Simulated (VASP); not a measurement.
**CeO2: single point with PBE+U**

CeO2:

```xyz
3
Lattice="0.0000 2.7055 2.7055 2.7055 0.0000 2.7055 2.7055 2.7055 0.0000" Properties=species:S:1:pos:R:3 pbc="T T T"
Ce    0.0000    0.0000    0.0000
O     1.3527    1.3527    1.3527
O     4.0582    4.0582    4.0582
```

* Program: VASP 6.6.1
* Task: single point
* Functional: PBE
* Potentials or basis: VASP PAW PBE potentials, release 64 (Ce, O)
* Cutoff: 600 eV
* k mesh: 6 × 6 × 6
* Occupations: fermi-dirac, width 0.1 eV
* Spin: collinear spin, ferromagnetic start
* Starting moments: [1.0, 0.0, 0.0] μB
* Hubbard terms: Ce f U = 5.4 eV
* Dipole correction: no
* Further INCAR settings: ALGO = Normal; EDIFF = 1e-06; NBANDS = 23

```yaml
Pressure: 10.4 GPa
Band_gap_on_the_k_mesh: 2.60 eV (least direct gap 2.75 eV)
Net_moment: 0.00 μB per cell
Valence_electrons_inside_the_program's_atomic_spheres: Ce 9.52; O 5.04
```

Levels at points of the mesh, in eV from the valence-band top:
Spin up:
```csv
k point,band 9,band 10,band 11,band 12,band 13,band 14,band 15,band 16
"(0.00, 0.00, 0.00)",-3.94,-0.34,-0.34,-0.34,2.79,3.15,3.15,3.15
"(0.50, 0.00, 0.00)",-1.21,-1.20,-0.62,-0.62,2.60,2.95,2.95,3.16
"(0.50, 0.50, 0.00)",-1.15,-0.79,-0.79,-0.39,2.86,2.86,2.86,3.01
```
Spin down:
| k point | band 9 | band 10 | band 11 | band 12 | band 13 | band 14 | band 15 | band 16 |
| --- | --- | --- | --- | --- | --- | --- | --- | --- |
| (0.00, 0.00, 0.00) | -3.94 | -0.34 | -0.34 | -0.34 | 2.79 | 3.15 | 3.15 | 3.15 |
| (0.50, 0.00, 0.00) | -1.21 | -1.20 | -0.62 | -0.62 | 2.60 | 2.95 | 2.95 | 3.16 |
| (0.50, 0.50, 0.00) | -1.15 | -0.79 | -0.79 | -0.39 | 2.86 | 2.86 | 2.86 | 3.01 |

Eigenvalues of the final occupation matrices:
| site | spin | trace | eigenvalues |
| --- | --- | --- | --- |
| site 1 f | 1 | 0.36 | 0.03 0.03 0.03 0.05 0.05 0.05 0.14 |
| site 1 f | 2 | 0.36 | 0.03 0.03 0.03 0.05 0.05 0.05 0.14 |

It took 44 s on 1 thread of Intel Xeon 8481C, on a shared host, peak memory 0.23 GiB.

Caveat: the magnetic or orbital state may not be the lowest; the cell stands under pressure; the moments typed at the start vanished in this run; spin-orbit coupling is left out, which moves the levels of the heavy elements. The state reached can hang on the start; a lower one may exist.
